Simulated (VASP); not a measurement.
Write the native input for VASP 6.6.1 that does the following.

```
Task                   : single point
Functional             : PBE
Potentials or basis    : VASP PAW PBE potentials, release 64 (Al, Ga_d, Sb)
Cutoff                 : 520 eV
k mesh                 : 4 × 2 × 2
Occupations            : gaussian, width 0.1 eV
Spin                   : no spin polarisation
Dipole correction      : no
Further INCAR settings : ALGO = Normal; EDIFF = 1e-06; NBANDS = 46
```

The structure of Al2GaSb3 lies in POSCAR:

```
Al2GaSb3
1.0
    4.3996576291      0.0000000000      0.0000000000
    0.0000000000      7.6204305496      0.0000000000
    0.0000000000      0.0000000000     10.7746777000
Al Ga Sb
4 2 6
Direct
    0.0000000000      0.0000000000      0.2498730000
    0.5000000000      0.5000000000      0.2498730000
    0.5000000000      0.1666666667      0.5838520000
    1.0000000000      0.6666666667      0.5838520000
    1.0000000000      0.3333333333      0.9164620000
    0.5000000000      0.8333333333      0.9164620000
    0.0000000000      0.0000000000      0.9997540000
    0.5000000000      0.5000000000      0.9997540000
    0.5000000000      0.1666666667      0.3333150000
    1.0000000000      0.6666666667      0.3333150000
    1.0000000000      0.3333333333      0.6667430000
    0.5000000000      0.8333333333      0.6667430000
```

The input as run:

INCAR

```
SYSTEM = Al2GaSb3
ALGO = Normal ; EDIFF = 1E-6
ENCUT = 520 ; GGA = PE
ISIF = 2 ; ISMEAR = 0
LASPH = .TRUE. ; LCHARG = .TRUE.
LELF = .TRUE. ; LREAL = .FALSE.
LVHAR = .TRUE. ; LWAVE = .FALSE.
NBANDS = 46 ; NELM = 60
PREC = Accurate ; SIGMA = 0.1
```

KPOINTS

```
k-points
0
G
  4 2 2
  0 0 0
```

Potentials or basis: VASP PAW PBE potentials, release 64 (Al, Ga_d, Sb).

Launch:

```sh
$ cat potpaw_PBE.64/Al/POTCAR potpaw_PBE.64/Ga_d/POTCAR potpaw_PBE.64/Sb/POTCAR > POTCAR
$ mpirun -np 1 vasp_std > vasp.out
```

Results of the run:

The pressure is 0.1 GPa and the largest force is 0.046 eV/Å. The band gap on the k mesh is 0.38 eV.

Caveat: semilocal functionals underestimate gaps, and a narrow one can read as zero; spin-orbit coupling is left out, which moves the levels of the heavy elements.

Wall time 6.8 min on 1 thread of Oxide Virtual Turin-like Processor, on a shared host, peak memory 0.49 GiB.
